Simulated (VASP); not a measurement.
# SrO in VASP: single point with r2SCAN

Aim: the single point of SrO with r2SCAN.

All numbers are computed with VASP 6.6.1; they aren't measurements. Logs are shortened: lines on timing, memory, paths and dates and some standing lists are left out, and cuts for length are marked.

## Step 1: The cell of the first run

The cell holds a slab with vacuum, 6 atoms: a = 3.629 Å, b = 3.629 Å, c = 17.133 Å, α = 90.00°, β = 90.00°, γ = 90.00°.

## Step 2: Single point, r2SCAN

Input file POSCAR:

```
SrO
1.0
    3.6292962651      0.0000000000      0.0000000000
    0.0000000000      3.6292962651      0.0000000000
    0.0000000000      0.0000000000     17.1326000000
Sr O
3 3
Direct
    0.5000000000      0.5000000000      0.3502095420
    0.0000000000      0.0000000000      0.5000000000
    0.5000000000      0.5000000000      0.6497904580
    0.0000000000      0.0000000000      0.3502095420
    0.5000000000      0.5000000000      0.5000000000
    1.0000000000      0.0000000000      0.6497904580
```

Input file INCAR.step1:

```
  PREC = Accurate
  ENCUT = 580
  ISMEAR = 0
  SIGMA = 0.3
  LREAL = F
  LASPH = T
  NELM = 120
  LDIPOL = T
  IDIPOL = 3
  DIPOL = 0.5 0.5 0.500
  NBANDS = 33
  GGA = PE
  ALGO = Normal
  EDIFF = 1E-5
  LWAVE = T
  LCHARG = F
  GGA_COMPAT = F
  NELMDL = -8
```

Input file INCAR.step2:

```
  PREC = Accurate
  ENCUT = 580
  EDIFF = 1E-6
  ISMEAR = 0
  SIGMA = 0.3
  LREAL = F
  LASPH = T
  NELM = 120
  ALGO = Normal
  ISIF = 2
  LWAVE = F
  LCHARG = F
  LDIPOL = T
  IDIPOL = 3
  DIPOL = 0.5 0.5 0.500
  METAGGA = R2SCAN
  LMIXTAU = T
  NBANDS = 33
  ISTART = 1
  GGA_COMPAT = F
```

Input file KPOINTS:

```
Automatic mesh
0
Gamma
  4 4 1
```

Potentials or basis: VASP PAW PBE potentials, release 64 (Sr_sv, O).

Command:

```
$ cat potpaw_PBE.64/Sr_sv/POTCAR potpaw_PBE.64/O/POTCAR > POTCAR
$ cp INCAR.step1 INCAR
$ mpirun -np 1 vasp_std > vasp.out
$ cp INCAR.step2 INCAR
$ mpirun -np 1 vasp_std > vasp.out
```

OUTCAR:

```text
PREC = Accurate
   ENCUT = 580
   EDIFF = 1E-6
   ISMEAR = 0
   LREAL = F
   LASPH = T
   NELM = 120
   ISIF = 2
   METAGGA = R2SCAN
   ISTART = 1

 ion  position               nearest neighbor table
   1  0.500  0.500  0.350-   4 2.57   4 2.57   4 2.57   4 2.57   5 2.57   2 3.63   2 3.63   2 3.63
                             2 3.63
   2  0.000  0.000  0.500-   5 2.57   5 2.57   5 2.57   5 2.57   6 2.57   4 2.57   3 3.63   3 3.63
                             1 3.63   3 3.63   1 3.63   1 3.63   3 3.63   1 3.63
   3  0.500  0.500  0.650-   6 2.57   6 2.57   6 2.57   6 2.57   5 2.57   2 3.63   2 3.63   2 3.63
                             2 3.63
   4  0.000  0.000  0.350-   1 2.57   1 2.57   1 2.57   1 2.57   2 2.57
   5  0.500  0.500  0.500-   2 2.57   2 2.57   2 2.57   2 2.57   3 2.57   1 2.57
   6  0.000  0.000  0.650-   3 2.57   3 2.57   3 2.57   3 2.57   2 2.57

  LATTYP: Found a simple tetragonal cell.
 ALAT       =     3.6292962651
 C/A-ratio  =     4.7206396912

  Lattice vectors:

 A1 = (   3.6292962651,   0.0000000000,   0.0000000000)
 A2 = (   0.0000000000,   3.6292962651,   0.0000000000)
 A3 = (   0.0000000000,   0.0000000000,  17.1326000000)

Analysis of symmetry for initial positions (statically):
=====================================================================
 Subroutine PRICEL returns:
 Original cell was already a primitive cell.

 Routine SETGRP: Setting up the symmetry group for a
 simple tetragonal supercell.

 Subroutine GETGRP returns: Found 16 space group operations
 (whereof 16 operations were pure point group operations)
 out of a pool of 16 trial point group operations.

The static configuration has the point symmetry D_4h.

Analysis of symmetry for dynamics (positions and initial velocities):
=====================================================================
 Subroutine PRICEL returns:
 Original cell was already a primitive cell.

 Routine SETGRP: Setting up the symmetry group for a
 simple tetragonal supercell.

 Subroutine GETGRP returns: Found 16 space group operations
 (whereof 16 operations were pure point group operations)
 out of a pool of 16 trial point group operations.

The dynamic configuration has the point symmetry D_4h.

 Subroutine INISYM returns: Found 16 space group operations
 (whereof 16 operations are pure point group operations),
 and found     1 'primitive' translations

----------------------------------------------------------------------------------------

                                     Primitive cell

  volume of cell :     225.6670

[... 89 lines left out ...]
   NUPDOWN=      -1.0000    fix difference up-down
   EMIN   =  10.00;   EMAX   =-10.00  energy-range for DOS
   EFERMI =   0.00;   METHOD = LEGACY
   ISMEAR =     0;   SIGMA  =   0.30  broadening in eV -4-tet -1-fermi 0-gaus
   EFERMI_NEDOS =   21; number of points for ismear=-14 and -15
   IALGO  =     38    algorithm
   IMIX   =      4    mixing-type and parameters
     AMIX     =   0.40;   BMIX     =  1.00
     AMIX_MAG =   1.60;   BMIX_MAG =  1.00
  volume/ion in A,a.u.               =      37.61       253.81
  Fermi-wavevector in a.u.,A,eV,Ry     =   0.977235  1.846707 12.993415  0.954989
  Thomas-Fermi vector in A             =   2.107917
   LORBIT       =      0    0 simple, 1 ext, 2 COOP (PROOUT), +10 PAW based schemes
   METAGGA = R2SCAN    functional components
   LHFCALC =     F    Hartree Fock is set to
   AEXX    =    0.0000 exact exchange contribution
   IVDW    =     0    specifies the selected vdW correction
   LEPSILON=     F    determine dielectric tensor
   LRPA    =     F    only Hartree local field effects (RPA)
 non-spin polarized calculation
 Gauss-broadening in eV      SIGMA  =   0.30
  energy-cutoff  :      580.00
  volume of cell :      225.67
 maximum number of plane-waves:      7196
 NGX is ok and might be reduce to    30

 dipolmoment           0.000000      0.000000      0.000000 electrons x Angstroem

 number of electron      47.9999980 magnetization

 dipolmoment           0.000000      0.000000     -0.000000 electrons x Angstroem

 Free energy of the ion-electron system (eV)
  ---------------------------------------------------
  ext. energy  EPLUGINS =         0.00000000
  ---------------------------------------------------
  free energy    TOTEN  =       -80.13136621 eV

  energy without entropy =      -80.13136621  energy(sigma->0) =      -80.13136621

 E-fermi :   0.0741     XC(G=0):  -5.4296

 val. band max:       -1.3896912156   @ k =   0.0000   0.0000   0.0000
 cond. band min:       1.5459559247   @ k =   0.0000   0.0000   0.0000
 fundamental gap:      2.9356471403
 Fermi energy:         0.0740506273

 k-point     1 :       0.0000    0.0000    0.0000
  band No.  band energies     occupation
      1     -35.4642      2.00000
      2     -35.4548      2.00000
      3     -35.0046      2.00000
      4     -18.3107      2.00000
      5     -17.8479      2.00000
      6     -17.3115      2.00000
[... 205 lines left out ...]
     32       6.4705      0.00000
     33       6.9094      0.00000

------------------------ aborting loop because EDIFF is reached ----------------------------------------

 vacuum level on the upper side and lower side of the slab       (xc-potential included)        -0.046        -0.046

  FORCE on cell =-STRESS in cart. coord.  units (eV):
  Direction    XX          YY          ZZ          XY          YZ          ZX
  --------------------------------------------------------------------------------------
  -------------------------------------------------------------------------------------
  Total       -1.8778587     -1.8778587     -0.6963590      0.0000000     -0.0000000     -0.0000000
  in kB      -13.3323092    -13.3323092     -4.9439682      0.0000000     -0.0000000     -0.0000000
  external PRESSURE =     -10.5361955 kB  Pullay stress =       0.0000000 kB

 VOLUME and BASIS-vectors are now :
 -----------------------------------------------------------------------------
  energy-cutoff  :      580.00
  volume of cell :      225.67
      direct lattice vectors                 reciprocal lattice vectors
     3.629296265  0.000000000  0.000000000     0.275535511  0.000000000  0.000000000
     0.000000000  3.629296265  0.000000000     0.000000000  0.275535511  0.000000000
     0.000000000  0.000000000 17.132600000     0.000000000  0.000000000  0.058368257

 POSITION                                       TOTAL-FORCE (eV/Angst)
 -----------------------------------------------------------------------------------
      1.81465      1.81465      6.00000        -0.000000      0.000000     -0.244521
      0.00000      0.00000      8.56630        -0.000000     -0.000000      0.000000
      1.81465      1.81465     11.13260         0.000000      0.000000      0.244521
      0.00000      0.00000      6.00000        -0.000000     -0.000000      0.360244
      1.81465      1.81465      8.56630        -0.000000     -0.000000      0.000000
      0.00000      0.00000     11.13260        -0.000000     -0.000000     -0.360244
 -----------------------------------------------------------------------------------
    total drift:                                0.000000      0.000000      0.000000

  FREE ENERGIE OF THE ION-ELECTRON SYSTEM (eV)
  ---------------------------------------------------
  free  energy   TOTEN  =       -80.1313662120 eV

  energy  without entropy=      -80.1313662120  energy(sigma->0) =      -80.13136621

 vacuum level on the upper side and lower side of the slab         2.384         2.384
```

OUTCAR.step1:

```text
PREC = Accurate
   ENCUT = 580
   ISMEAR = 0
   LREAL = F
   LASPH = T
   NELM = 120
   GGA = PE
[... 440 lines left out ...]
      1.81465      1.81465      8.56630         0.000000      0.000000      0.000000
      0.00000      0.00000     11.13260         0.000000     -0.000000     -0.275725
 -----------------------------------------------------------------------------------
    total drift:                                0.000000      0.000000     -0.000000

  FREE ENERGIE OF THE ION-ELECTRON SYSTEM (eV)
  ---------------------------------------------------
  free  energy   TOTEN  =       -35.3256747747 eV

  energy  without entropy=      -35.3256747712  energy(sigma->0) =      -35.32567477

 vacuum level on the upper side and lower side of the slab         2.271         2.271
```

Wall time 7.2 min (1 thread of Intel Xeon (Emerald Rapids), shared host); peak memory 0.41 GiB.

Results:

| Item | Value |
| --- | --- |
| Free energy | -80.1314 eV |
| Largest force | 0.360 eV/Å |
| Band gap on the k mesh | 2.94 eV |

Forces on the atoms (eV/Å):
```
Sr   0.000  0.000 -0.245
Sr   0.000  0.000  0.000
Sr   0.000  0.000  0.245
O    0.000  0.000  0.360
O    0.000  0.000  0.000
O    0.000  0.000 -0.360
```

Levels at points of the mesh, in eV from the valence-band top:
```
           k point  band 21  band 22  band 23  band 24  band 25  band 26  band 27  band 28
(0.00, 0.00, 0.00)    -0.06    -0.06     0.00     0.00     2.94     3.39     3.78     4.55
(0.50, 0.00, 0.00)    -1.07    -1.01    -1.00    -0.58     5.37     5.61     5.83     5.93
(0.50, 0.50, 0.00)    -0.36    -0.21    -0.21    -0.13     4.10     4.10     5.73     5.73
```

Caveat: the k points lie up to 0.43 Å⁻¹ apart; so wide a smearing shifts energies and pressures; the PAW data sets were made with another functional, which shifts forces and pressure a little.
